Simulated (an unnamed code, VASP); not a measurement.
Two plane-wave programs on BP

The input INCAR:

```
SYSTEM = BP
  ALGO = Normal
  EDIFF = 1E-6
  ENCUT = 500
  GGA = PE
  GGA_COMPAT = .FALSE.
  ISIF = 2
  ISMEAR = 0
  LASPH = .TRUE.
  LCHARG = .FALSE.
  LREAL = .FALSE.
  LWAVE = .FALSE.
  NBANDS = 11
  NELM = 120
  PREC = Accurate
  SIGMA = 0.01
```

KPOINTS

```
k-points
0
G
  5 5 5
  0 0 0
```

File POSCAR:

```
BP
1.0
    0.0000000000      2.2690000000      2.2690000000
    2.2690000000      0.0000000000      2.2690000000
    2.2690000000      2.2690000000      0.0000000000
B P
1 1
Direct
    0.0076840695      0.0188254445     -0.0289952295
    0.2473182286      0.2434298232      0.2601195070
```

Input for the unnamed code:

```yaml
crystal:
  lattice:
    - [0.0, 2.269, 2.269]
    - [2.269, 0.0, 2.269]
    - [2.269, 2.269, 0.0]
  atoms:
    - { symbol: B, position: [0.007684069466213929, 0.01882544447849211, -0.02899522951804724] }
    - { symbol: P, position: [0.24731822856401428, 0.24342982321750226, 0.2601195070435017] }
basis:
  ecutwfc: 476.19925930478996
  xc_grid: 1
kpoints:
  mp_grid:
    grid: [5, 5, 5]
hamiltonian:
  xc: pbe
scf:
  max_iter: 60
  occupations:
    method: fixed
output:
  forces: true
```

Alike in both runs: task single point; functional PBE; k mesh 5 × 5 × 5; no spin polarisation.

|  | VASP | unnamed code |
| --- | --- | --- |
| version | VASP 6.6.1 | unnamed code |
| potentials or method | VASP PAW PBE potentials, release 64 (B, P), cutoff 500 eV | plane waves, PAW |
| occupations | gaussian, width 0.01 eV | fixed |
| valence electrons in the cell | 8 | 8 |

The unnamed code gave:

- rms of the force components (eV/Å): 1.377

Estimate VASP's values.

rms of the force components (eV/Å): 1.371.

Atom by atom the forces differ by 0.005 eV/Å (rms over components).

The k mesh is coarse, so the values compare programs but aren't converged.
